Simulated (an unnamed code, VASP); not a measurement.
**NbSeS: VASP beside the unnamed code**

```
Se Nb S
1.0
     3.37938    0.00000    0.00000
    -1.68969    2.92663    0.00000
     0.00000    0.00000   20.23951
Se Nb S
1 1 1
Direct
  0.66667 0.33333 0.41997
  0.00000 0.00000 0.50565
  0.66667 0.33333 0.58003
```

Alike in both runs: functional PBE; dispersion D3(BJ); k mesh 9 × 9 × 1; occupations gaussian, width 0.05 eV; collinear spin.

The unnamed code relaxed the structure, and its values are those at the end. VASP's run is a single point on that final structure, the one shown.

|  | VASP | unnamed code |
| --- | --- | --- |
| version | VASP 6.6.1 | unnamed code |
| potentials or method | VASP PAW PBE potentials, release 64 (Se, Nb_sv, S), cutoff 400 eV | scalar-relativistic, plane waves, PAW |
| valence electrons in the cell | 25 | 35 |

```csv
,VASP,unnamed code,unnamed code less VASP
gap on the k mesh at the Fermi level (eV),none,none,-
rms of the force components (eV/Å),0.007,0.009,+0.0028
net moment per atom (μB),0.00,0.00,0.000
```

A gap of «none» marks a metal or a gap that the smearing closes. VASP's potentials hold 25 valence electrons a cell and the unnamed code's 35, so a difference there can come from the potentials and not from the codes. The unnamed code's warnings: seeded moment not kept.

Run times:

|  | VASP | unnamed code |
| --- | --- | --- |
| wall time | not given | 50 s |
| run on | 1 core | 1 thread |
| processor | Intel Xeon 6975P-C | Arm Neoverse N1 |
| launch command | `mpirun -np 1 vasp_std > vasp.out` | `dft run input.yaml --threads 1 --pin off --max-ram 2211MiB --backend cpu --events-out ev --progress --plain --runs-dir out` |

Each run was timed once on a shared host, so it is rough. The unnamed code's time covers its whole relaxation, of 2 steps. The unnamed code was a development build. These times show the scale of the cost.
